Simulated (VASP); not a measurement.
Ga2SbP3, 12 atoms in the cell. The typed cell holds 12 atoms: a = 6.307 Å, b = 6.355 Å, c = 7.885 Å, α = 90.97°, β = 90.05°, γ = 131.69°. 

* Program: VASP 6.6.1
* Task: relaxation of cell and atoms
* Functional: PBEsol
* Potentials or basis: VASP PAW PBE potentials, release 64 (Ga_d, Sb, P)
* Cutoff: 600 eV
* k mesh: 4 × 4 × 2
* Occupations: fermi-dirac, width 0.05 eV
* Spin: no spin polarisation
* Dipole correction: no
* Further INCAR settings: ALGO = Normal; EDIFF = 1e-06; IBRION = 2; EDIFFG = -0.01; NSW = 100; ISIF = 3

Potentials or basis: VASP PAW PBE potentials, release 64 (Ga_d, Sb, P).

The run is started by

```bash
$ cat potpaw_PBE.64/Ga_d/POTCAR potpaw_PBE.64/Sb/POTCAR potpaw_PBE.64/P/POTCAR > POTCAR
$ mpirun -np 1 vasp_std > vasp.out
```

Hardware: 1 thread of Oxide Virtual Turin-like Processor, on a shared host.

Question: Estimate the wall time of this run.

Answer: It took 2.4 h on 1 thread of Oxide Virtual Turin-like Processor, on a shared host, peak memory 0.6 GiB. Counts: scf iterations 163, k points 20, ion steps 25.
